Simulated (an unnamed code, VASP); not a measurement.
**Zr2H3 in VASP and in the unnamed code**

Contents of INCAR:

```
SYSTEM = Zr2H3
PREC = Accurate ; ENCUT = 600
EDIFF = 1E-7 ; ISMEAR = 0
SIGMA = 0.2 ; LREAL = .False.
LASPH = .True. ; NELM = 60
ALGO = Normal ; ISIF = 3
LWAVE = .False. ; LCHARG = .False.
GGA = PE ; IBRION = 2
NSW = 80 ; EDIFFG = -0.025
```

KPOINTS

```
regular mesh
0
Gamma
  6 6 2
  0 0 0
```

The input POSCAR:

```
Zr2H3
1.0
    3.1970977034      0.0007718898     -0.0601310037
   -1.5978803756      2.8028276834      0.0348001752
   -0.2112163255      0.0192038551     11.0852210369
Zr H
4 6
Direct
    0.3131218038      0.6557244322      0.1205060982
    0.3401222608      0.6948982470      0.6142189167
    0.6719418155      0.3318719799      0.3861382779
    0.6845825920      0.3475529033      0.8782141054
    0.0049570745     -0.0090989929     -0.0098410559
    0.9896616323      1.0087293147      0.4994597801
    0.3131195205      0.6582658898      0.3081585496
    0.3492595858      0.6627096434      0.8050867843
    0.6641044263      0.3338090854      0.2012474767
    0.6691292884      0.3155374972      0.6968110670
```

Input for the unnamed code:

```yaml
crystal:
  lattice:
    - [3.1970977034, 0.0007718898, -0.0601310037]
    - [-1.5978803756, 2.8028276834, 0.0348001752]
    - [-0.2112163255, 0.0192038551, 11.0852210369]
  atoms:
    - { symbol: Zr, position: [0.3131218038, 0.6557244322, 0.1205060982] }
    - { symbol: Zr, position: [0.3401222608, 0.694898247, 0.6142189167] }
    - { symbol: Zr, position: [0.6719418155, 0.3318719799, 0.3861382779] }
    - { symbol: Zr, position: [0.684582592, 0.3475529033, 0.8782141054] }
    - { symbol: H, position: [0.0049570745, -0.0090989929, -0.0098410559] }
    - { symbol: H, position: [0.9896616323, 1.0087293147, 0.4994597801] }
    - { symbol: H, position: [0.3131195205, 0.6582658898, 0.3081585496] }
    - { symbol: H, position: [0.3492595858, 0.6627096434, 0.8050867843] }
    - { symbol: H, position: [0.6641044263, 0.3338090854, 0.2012474767] }
    - { symbol: H, position: [0.6691292884, 0.3155374972, 0.696811067] }
basis:
  ecutwfc: 420
kpoints:
  mp_grid: { grid: [6, 6, 2] }
hamiltonian:
  xc: pbe
scf:
  occupations: { method: gaussian, width: 0.2 }
  lower_state_search: "off"
output:
  forces: true
  stress: true
  eigenvalues: true
relax:
  adjacent_minimum: "off"
  f_tol: 0.025
  max_steps: 60
  cell: { stress_tol: 0.25 }
```

Change from the starting cell: cell x2, atoms moved at random (sigma 0.05 Å) and cell strained at random (1.5 %), then relaxed without symmetry.

Alike in both runs: task relaxation of cell and atoms; functional PBE; k mesh 6 × 6 × 2; occupations gaussian, width 0.2 eV; no spin polarisation.

|  | VASP | unnamed code |
| --- | --- | --- |
| version | VASP 6.6.1 | unnamed code |
| potentials or method | VASP PAW PBE potentials, release 64 (Zr_sv, H) | scalar-relativistic, plane waves, PAW |
| plane-wave cutoff (eV) | 600 | 420 |
| valence electrons in the cell | 54 | 54 |

The unnamed code gave:

- gap on the k mesh at the Fermi level, each at its own relaxed structure (eV): none
- relaxed volume (Å³/atom): 10.46
- relaxed length of the cell vector where the two differ most in proportion (Å): 3.240

Q: What did VASP give for the same quantities?

A: gap on the k mesh at the Fermi level, each at its own relaxed structure (eV): none; relaxed volume (Å³/atom): 10.46; relaxed length of the cell vector where the two differ most in proportion (Å): 3.237.

A gap of «none» marks a metal or a gap that the smearing closes.

The k mesh is coarse, so the values compare programs but aren't converged.

Run times:

- unnamed code: 50 s of wall time on 1 thread of an Intel Xeon Platinum 8488C (Sapphire Rapids), started by `dft run input.yaml --threads 1 --pin off --max-ram 2560MiB --backend cpu --events-out ev --progress --plain --runs-dir out`.

Each time is that of a single run on a host shared with other jobs, which can slow it. The unnamed code's time covers its whole relaxation, of 6 steps. The unnamed code was a development build.
